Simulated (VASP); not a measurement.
Set up this calculation in VASP 6.6.1, as the native input.

```
Task                   : single point
Functional             : PBE
Dispersion             : D3(BJ)
Potentials or basis    : VASP PAW PBE potentials, release 64 (Ga_d, N)
Cutoff                 : 520 eV
k mesh                 : 9 × 9 × 1
Occupations            : gaussian, width 0.05 eV
Spin                   : no spin polarisation
Dipole correction      : yes
Further INCAR settings : ALGO = Normal; EDIFF = 1e-06; NBANDS = 26; NELMDL = -8
```

The structure of GaN lies in POSCAR:

```
GaN
1.0
    3.2065727982      0.0000000000      0.0000000000
   -1.6032863991      2.7769735023      0.0000000000
    0.0000000000      0.0000000000     17.5000000000
Ga N
2 2
Direct
    0.3333333333      0.6666666667      0.2571428571
    0.3333333333      0.8333333333      0.4914285714
    0.6666666667      0.3333333333      0.2571428571
    0.0000000000      1.1666666667      0.4914285714
```

This cell differs from its parent crystal: layers slid over each other.

One way to write it, as run:

INCAR

```
PREC     = Accurate       # precision mode
ENCUT    = 520            # plane-wave cutoff, eV
EDIFF    = 1E-6           # SCF threshold, eV
ISMEAR   = 0              # smearing method
SIGMA    = 0.05           # smearing width, eV
LREAL    = F              # projectors in reciprocal space
LASPH    = T              # aspherical terms in the spheres
NELM     = 120            # most SCF steps
ALGO     = Normal         # electronic algorithm
ISIF     = 2              # what is computed and relaxed
LWAVE    = F              # write WAVECAR
LCHARG   = F              # write CHGCAR
LDIPOL   = T            
IDIPOL   = 3            
DIPOL    = 0.5 0.5 0.374
GGA      = PE             # functional
IVDW     = 12             # dispersion correction
NBANDS   = 26             # bands
GGA_COMPAT= F            
NELMDL   = -8
```

KPOINTS

```
regular mesh
0
Gamma
  9 9 1
```

Potentials or basis: VASP PAW PBE potentials, release 64 (Ga_d, N).

Command:

```bash
$ cat potpaw_PBE.64/Ga_d/POTCAR potpaw_PBE.64/N/POTCAR > POTCAR
$ mpirun -np 1 vasp_std > vasp.out
```

It gave:

| Property | Result |
| --- | --- |
| Largest force | 0.070 eV/Å |
| Band gap on the k mesh | 1.84 eV (least direct gap 2.17 eV) |
| Dispersion energy per atom | -0.118 eV |

Caveat: the cell differs from its parent crystal (layers slid over each other).

It took 6.9 min on 1 thread of Intel Xeon 8259CL (shared host), peak memory 0.35 GiB.
